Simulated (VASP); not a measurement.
# CuI (F-43m) in VASP: single point with PBE

Aim: the single point of CuI with PBE.

Everything below comes from runs of VASP 6.6.1. Logs are shortened: lines on timing, memory, paths and dates and some standing lists are left out, and cuts for length are marked.

## (1) The cell of the first run

It takes space group F-43m (No. 216, cubic). Conventional cell: a = 6.078 Å, b = 6.078 Å, c = 6.078 Å, α = 90.00°, β = 90.00°, γ = 90.00°. Within 3.5 Å of Cu (site symmetry -43m) lie 4 I at 2.63 Å. Within 3.5 Å of I (site symmetry -43m) lie 4 Cu at 2.63 Å.

## (2) Single point, PBE

Input file INCAR:

```
PREC     = Accurate       # precision mode
ENCUT    = 600            # plane-wave cutoff, eV
EDIFF    = 1E-6           # SCF threshold, eV
ISMEAR   = 0              # smearing method
SIGMA    = 0.02           # smearing width, eV
LREAL    = False          # projectors in reciprocal space
LASPH    = True           # aspherical terms in the spheres
NELM     = 120            # most SCF steps
ALGO     = Normal         # electronic algorithm
ISIF     = 2              # what is computed and relaxed
LWAVE    = False          # write WAVECAR
LCHARG   = False          # write CHGCAR
GGA      = PE             # functional
NBANDS   = 16             # bands
GGA_COMPAT= False
```

Input file KPOINTS:

```
Automatic mesh
0
Gamma
  8 8 8
```

Input file POSCAR:

```
CuI
1.0
    0.0000000000      3.0387597173      3.0387597173
    3.0387597173      0.0000000000      3.0387597173
    3.0387597173      3.0387597173      0.0000000000
Cu I
1 1
Direct
    0.0000000000      0.0000000000      0.0000000000
    0.2500000000      0.2500000000      0.2500000000
```

Potentials or basis: VASP PAW PBE potentials, release 64 (Cu, I).

Command:

```bash
$ cat potpaw_PBE.64/Cu/POTCAR potpaw_PBE.64/I/POTCAR > POTCAR
$ mpirun -np 1 vasp_std > vasp.out
```

OUTCAR:

```text
PREC = Accurate
   ENCUT = 600
   EDIFF = 1E-6
   ISMEAR = 0
   LREAL = False
   LASPH = True
   NELM = 120
   ISIF = 2
   GGA = PE

 ion  position               nearest neighbor table
   1  0.000  0.000  0.000-   2 2.63   2 2.63   2 2.63   2 2.63
   2  0.250  0.250  0.250-   1 2.63   1 2.63   1 2.63   1 2.63

  LATTYP: Found a face centered cubic cell.
 ALAT       =     6.0775194346

  Lattice vectors:

 A1 = (   0.0000000000,   3.0387597173,   3.0387597173)
 A2 = (   3.0387597173,   0.0000000000,   3.0387597173)
 A3 = (   3.0387597173,   3.0387597173,   0.0000000000)

Analysis of symmetry for initial positions (statically):
=====================================================================
 Subroutine PRICEL returns:
 Original cell was already a primitive cell.

 Routine SETGRP: Setting up the symmetry group for a
 face centered cubic supercell.

 Subroutine GETGRP returns: Found 24 space group operations
 (whereof 24 operations were pure point group operations)
 out of a pool of 48 trial point group operations.

The static configuration has the point symmetry T_d .

Analysis of symmetry for dynamics (positions and initial velocities):
=====================================================================
 Subroutine PRICEL returns:
 Original cell was already a primitive cell.

 Routine SETGRP: Setting up the symmetry group for a
 face centered cubic supercell.

 Subroutine GETGRP returns: Found 24 space group operations
 (whereof 24 operations were pure point group operations)
 out of a pool of 48 trial point group operations.

The dynamic configuration has the point symmetry T_d .

 Subroutine INISYM returns: Found 24 space group operations
 (whereof 24 operations are pure point group operations),
 and found     1 'primitive' translations

----------------------------------------------------------------------------------------

                                     Primitive cell

  volume of cell :      56.1202

  direct lattice vectors                    reciprocal lattice vectors
     0.000000000  3.038759717  3.038759717    -0.164540815  0.164540815  0.164540815
     3.038759717  0.000000000  3.038759717     0.164540815 -0.164540815  0.164540815
     3.038759717  3.038759717  0.000000000     0.164540815  0.164540815 -0.164540815

  length of vectors
     4.297455205  4.297455205  4.297455205     0.284993051  0.284993051  0.284993051

  position of ions in fractional coordinates (direct lattice)
     0.000000000  0.000000000  0.000000000
     0.250000000  0.250000000  0.250000000

  ion indices of the primitive-cell ions
   primitive index   ion index
                 1           1
                 2           2

----------------------------------------------------------------------------------------

 KPOINTS: Automatic mesh

Automatic generation of k-mesh.
 Grid dimensions read from file:
 generate k-points for:    8    8    8

 Generating k-lattice:

  Cartesian coordinates                     Fractional coordinates (reciprocal lattice)
    -0.020567602  0.020567602  0.020567602     0.125000000  0.000000000  0.000000000
     0.020567602 -0.020567602  0.020567602     0.000000000  0.125000000  0.000000000
     0.020567602  0.020567602 -0.020567602     0.000000000  0.000000000  0.125000000

  Length of vectors
     0.035624131  0.035624131  0.035624131

  Shift w.r.t. Gamma in fractional coordinates (k-lattice)
     0.000000000  0.000000000  0.000000000

 Subroutine IBZKPT returns following result:
 ===========================================

 Found     29 irreducible k-points:

 Following reciprocal coordinates:
            Coordinates               Weight
  0.000000  0.000000  0.000000      1.000000
  0.125000  0.000000  0.000000      8.000000
  0.250000  0.000000  0.000000      8.000000
  0.375000  0.000000  0.000000      8.000000
  0.500000  0.000000  0.000000      4.000000
  0.125000  0.125000  0.000000      6.000000
[... 16 lines left out ...]
  0.500000  0.250000  0.125000     48.000000
 -0.375000  0.250000  0.125000     24.000000
 [... further k-points ...]
   k-points           NKPTS =     29   k-points in BZ     NKDIM =     29   number of bands    NBANDS=     16
   number of dos      NEDOS =    301   number of ions     NIONS =      2
   total plane-waves  NPLWV =  46656
   dimension x,y,z NGX =    36 NGY =   36 NGZ =   36
   dimension x,y,z NGXF=    72 NGYF=   72 NGZF=   72
   ions per type =               1   1
   NGX,Y,Z   is equivalent  to a cutoff of  13.93, 13.93, 13.93 a.u.
   NGXF,Y,Z  is equivalent  to a cutoff of  27.85, 27.85, 27.85 a.u.
 SYSTEM =  unknown system
   PREC   = accura    normal or accurate (medium, high low for compatibility)
   ISTART =      0    job   : 0-new  1-cont  2-samecut
   ICHARG =      2    charge: 1-file 2-atom 10-const
   ISPIN  =      1    spin polarized calculation?
   LNONCOLLINEAR =      F non collinear calculations
   LSORBIT =      F    spin-orbit coupling
   LASPH  =      T    aspherical Exc in radial PAW
   ENCUT  =  600.0 eV  44.10 Ry    6.64 a.u.   8.58  8.58  8.58*2*pi/ulx,y,z
   NELM   =    120;   NELMIN=  2; NELMDL= -5     # of ELM steps
   EDIFF  = 0.1E-05   stopping-criterion for ELM
   LREAL  =      F    real-space projection
   EDIFFG = 0.1E-04   stopping-criterion for IOM
   NSW    =      0    number of steps for IOM
   IBRION =     -1    ionic relax: 0-MD 1-quasi-New 2-CG
   NFREE  =      0    steps in history (QN), initial steepest desc. (CG)
   ISIF   =      2    stress and relaxation
   ISYM   =      2    0-nonsym 1-usesym 2-fastsym
   POTIM  = 0.5000    time-step for ionic-motion
   TEBEG  =    0.0;   TEEND  =   0.0 temperature during run
   PSTRESS=    0.0 pullay stress
   NELECT =      18.0000    total number of electrons
   NUPDOWN=      -1.0000    fix difference up-down
   EMIN   =  10.00;   EMAX   =-10.00  energy-range for DOS
   EFERMI =   0.00;   METHOD = LEGACY
   ISMEAR =     0;   SIGMA  =   0.02  broadening in eV -4-tet -1-fermi 0-gaus
   EFERMI_NEDOS =   21; number of points for ismear=-14 and -15
   IALGO  =     38    algorithm
   IMIX   =      4    mixing-type and parameters
     AMIX     =   0.40;   BMIX     =  1.00
     AMIX_MAG =   1.60;   BMIX_MAG =  1.00
  volume/ion in A,a.u.               =      28.06       189.36
  Fermi-wavevector in a.u.,A,eV,Ry     =   1.120622  2.117669 17.086123  1.255795
  Thomas-Fermi vector in A             =   2.257270
   LORBIT       =      0    0 simple, 1 ext, 2 COOP (PROOUT), +10 PAW based schemes
   GGA     = PE    functional components
   LHFCALC =     F    Hartree Fock is set to
   AEXX    =    0.0000 exact exchange contribution
   IVDW    =     0    specifies the selected vdW correction
   LEPSILON=     F    determine dielectric tensor
   LRPA    =     F    only Hartree local field effects (RPA)
 non-spin polarized calculation
 Gauss-broadening in eV      SIGMA  =   0.02
  energy-cutoff  :      600.00
  volume of cell :       56.12
 maximum number of plane-waves:      1895
 NGX is ok and might be reduce to    36

 number of electron      18.0000008 magnetization

 Free energy of the ion-electron system (eV)
  ---------------------------------------------------
  ext. energy  EPLUGINS =         0.00000000
  ---------------------------------------------------
  free energy    TOTEN  =        -5.56255112 eV

  energy without entropy =       -5.56255112  energy(sigma->0) =       -5.56255112

 E-fermi :   4.4663     XC(G=0):  -8.9038

 val. band max:        4.3532951598   @ k =   0.0000   0.0000   0.0000
 cond. band min:       5.4777450479   @ k =   0.0000   0.0000   0.0000
 fundamental gap:      1.1244498881
 Fermi energy:         4.4662823481

 k-point     1 :       0.0000    0.0000    0.0000
  band No.  band energies     occupation
      1      -9.6199      2.00000
      2       0.7467      2.00000
      3       0.7467      2.00000
      4       0.7467      2.00000
      5       2.5320      2.00000
      6       2.5320      2.00000
[... 8 lines left out ...]
     15      13.9174      0.00000
     16      13.9174      0.00000

 k-point     2 :       0.1250    0.0000    0.0000
  band No.  band energies     occupation
      1      -9.5488      2.00000
      2       0.4513      2.00000
      3       0.7520      2.00000
      4       0.7520      2.00000
      5       2.5261      2.00000
      6       2.5261      2.00000
[... 8 lines left out ...]
     15      13.2687      0.00000
     16      13.2765      0.00000

 k-point     3 :       0.2500    0.0000    0.0000
  band No.  band energies     occupation
      1      -9.3667      2.00000
      2      -0.2458      2.00000
      3       0.7620      2.00000
      4       0.7620      2.00000
      5       2.5232      2.00000
      6       2.5232      2.00000
[... 8 lines left out ...]
     15      13.0683      0.00000
     16      13.2743      0.00000

 k-point     4 :       0.3750    0.0000    0.0000
  band No.  band energies     occupation
      1      -9.1674      2.00000
      2      -0.9144      2.00000
      3       0.7671      2.00000
      4       0.7671      2.00000
      5       2.5425      2.00000
      6       2.5425      2.00000
[... 8 lines left out ...]
     15      13.9756      0.00000
     16      13.9756      0.00000
[... 324 lines left out ...]
 k-point    22 :       0.3750    0.2500    0.1250
  band No.  band energies     occupation
      1      -9.2256      2.00000
      2      -0.4461      2.00000
      3       0.5296      2.00000
      4       0.7458      2.00000
      5       2.4641      2.00000
      6       2.5687      2.00000
[... 8 lines left out ...]
     15      14.6058      0.00000
     16      15.6520      0.00000

 k-point    23 :       0.5000    0.2500    0.1250
  band No.  band energies     occupation
      1      -9.0603      2.00000
      2      -0.7839      2.00000
      3       0.3068      2.00000
      4       0.7309      2.00000
      5       2.4866      2.00000
      6       2.5472      2.00000
[... 8 lines left out ...]
     15      14.9765      0.00000
     16      15.8104      0.00000

 k-point    24 :      -0.3750    0.2500    0.1250
  band No.  band energies     occupation
      1      -8.9878      2.00000
      2      -0.9273      2.00000
      3       0.2101      2.00000
      4       0.7176      2.00000
      5       2.4693      2.00000
      6       2.5433      2.00000
[... 8 lines left out ...]
     15      15.0850      0.00000
     16      15.6341      0.00000

 [... further k-points ...]

------------------------ aborting loop because EDIFF is reached ----------------------------------------

  FORCE on cell =-STRESS in cart. coord.  units (eV):
  Direction    XX          YY          ZZ          XY          YZ          ZX
  --------------------------------------------------------------------------------------
  -------------------------------------------------------------------------------------
  Total        0.0046502      0.0046502      0.0046502     -0.0000000     -0.0000000     -0.0000000
  in kB        0.1327595      0.1327595      0.1327595     -0.0000000     -0.0000000     -0.0000000
  external PRESSURE =       0.1327595 kB  Pullay stress =       0.0000000 kB

 VOLUME and BASIS-vectors are now :
 -----------------------------------------------------------------------------
  energy-cutoff  :      600.00
  volume of cell :       56.12
      direct lattice vectors                 reciprocal lattice vectors
     0.000000000  3.038759717  3.038759717    -0.164540815  0.164540815  0.164540815
     3.038759717  0.000000000  3.038759717     0.164540815 -0.164540815  0.164540815
     3.038759717  3.038759717  0.000000000     0.164540815  0.164540815 -0.164540815

 POSITION                                       TOTAL-FORCE (eV/Angst)
 -----------------------------------------------------------------------------------
      0.00000      0.00000      0.00000         0.000000      0.000000      0.000000
      1.51938      1.51938      1.51938        -0.000000     -0.000000     -0.000000
 -----------------------------------------------------------------------------------
    total drift:                               -0.000000     -0.000000     -0.000000

  FREE ENERGIE OF THE ION-ELECTRON SYSTEM (eV)
  ---------------------------------------------------
  free  energy   TOTEN  =        -5.5625511239 eV

  energy  without entropy=       -5.5625511239  energy(sigma->0) =       -5.56255112
```

Wall time 36 s (1 thread of Intel Xeon (Emerald Rapids), shared host); peak memory 0.22 GiB.

Results:

| Property | Result |
| --- | --- |
| Free energy | -5.5626 eV |
| Pressure | 0.0 GPa |
| Band gap on the k mesh | 1.12 eV |

Caveat: spin-orbit coupling is left out, which moves the levels of the heavy elements.
